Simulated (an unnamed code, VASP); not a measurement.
Hf3TiO8: VASP beside the unnamed code

```
CELL_PARAMETERS angstrom
3.59425 3.59425 0.00000
-3.59425 3.59425 0.00000
0.00000 0.00000 5.10231
ATOMIC_POSITIONS crystal
Ti 0.00000 0.50000 0.50000
Hf 0.50000 0.00000 0.50000
Hf 0.00000 0.00000 0.00000
Hf 0.50000 0.50000 0.00000
O 0.21301 0.28699 0.70967
O 0.78699 0.71301 0.70967
O 0.29268 0.79268 0.79468
O 0.70732 0.20732 0.79468
O 0.21301 0.71301 0.29033
O 0.78699 0.28699 0.29033
O 0.29268 0.20732 0.20532
O 0.70732 0.79268 0.20532
```

Alike in both runs: functional PBE; k mesh 4 × 4 × 4; occupations gaussian, width 0.1 eV; no spin polarisation.

The unnamed code relaxed the structure, and its values are those at the end. VASP's run is a single point on that final structure, the one shown.

|  | VASP | unnamed code |
| --- | --- | --- |
| version | VASP 6.6.1 | unnamed code |
| potentials or method | VASP PAW PBE potentials, release 64 (Ti_sv, Hf_pv, O) | scalar-relativistic, plane waves, PAW |
| plane-wave cutoff (eV) | 600 | 420 |
| valence electrons in the cell | 90 | 138 |

VASP gave:

| Property | Result |
| --- | --- |
| gap on the k mesh at the Fermi level (eV) | 3.38 |
| least direct gap on the mesh (eV) | 3.45 |
| pressure (GPa) | -2.7 |
| rms of the force components (eV/Å) | 0.068 |

Problem. What did the unnamed code give for the same quantities?

Solution. gap on the k mesh at the Fermi level (eV): 3.40; least direct gap on the mesh (eV): 3.47; pressure (GPa): 0.0; rms of the force components (eV/Å): 0.005.

With one functional, cell and mesh, what is left measures potentials, basis and numerics. VASP's potentials hold 90 valence electrons a cell and the unnamed code's 138, so a difference there can come from the potentials and not from the codes.

Neither program's run includes spin-orbit coupling.

How long it took:

|  | VASP | unnamed code |
| --- | --- | --- |
| wall time | not given | 32 s |
| run on | 1 core | 8 threads |
| processor | virtual AMD Turin | Intel Xeon Platinum 8259CL (Skylake/Cascade Lake) |
| launch command | `mpirun -np 1 vasp_std > vasp.out` | `dft run input.yaml --threads 8 --pin off --max-ram 20480MiB --backend cpu --events-out ev --progress --plain --runs-dir out` |

Each time is that of a single run on a shared host, so it is rough. The unnamed code's time covers its whole relaxation, of 7 steps. The unnamed code was a development build. These times show the scale of the cost.
